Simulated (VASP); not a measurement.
A run of VASP 6.6.1:

INCAR

```
ALGO = Normal ; EDIFF = 1E-7
ENCUT = 520 ; GGA = RP
ISIF = 2 ; ISMEAR = -1
LASPH = True ; LCHARG = False
LREAL = False ; LWAVE = False
NBANDS = 12 ; NELM = 80
PREC = Accurate ; SIGMA = 0.1
```

The input KPOINTS:

```
k-points
0
Gamma
  17 17 17
```

File POSCAR:

```
La
1.0
   -2.1530490936      2.1530490936      2.1530490936
    2.1530490936     -2.1530490936      2.1530490936
    2.1530490936      2.1530490936     -2.1530490936
La
1
Direct
    0.0000000000      0.0000000000      0.0000000000
```

Potentials or basis: VASP PAW PBE potentials, release 64 (La).

The run is started by

```sh
$ cat potpaw_PBE.64/La/POTCAR > POTCAR
$ mpirun -np 1 vasp_std > vasp.out
```

Hardware: 1 thread of Intel(R) Xeon(R) Platinum 8259CL CPU @ 2.50GHz (Skylake/Cascade Lake), with other jobs on the host.

Q: How long does it take, and how much memory?

A: Wall time 2.5 min on 1 thread of Intel(R) Xeon(R) Platinum 8259CL CPU @ 2.50GHz (Skylake/Cascade Lake), on a shared host, peak memory 0.24 GiB. Counts: scf iterations 15, k points 165.
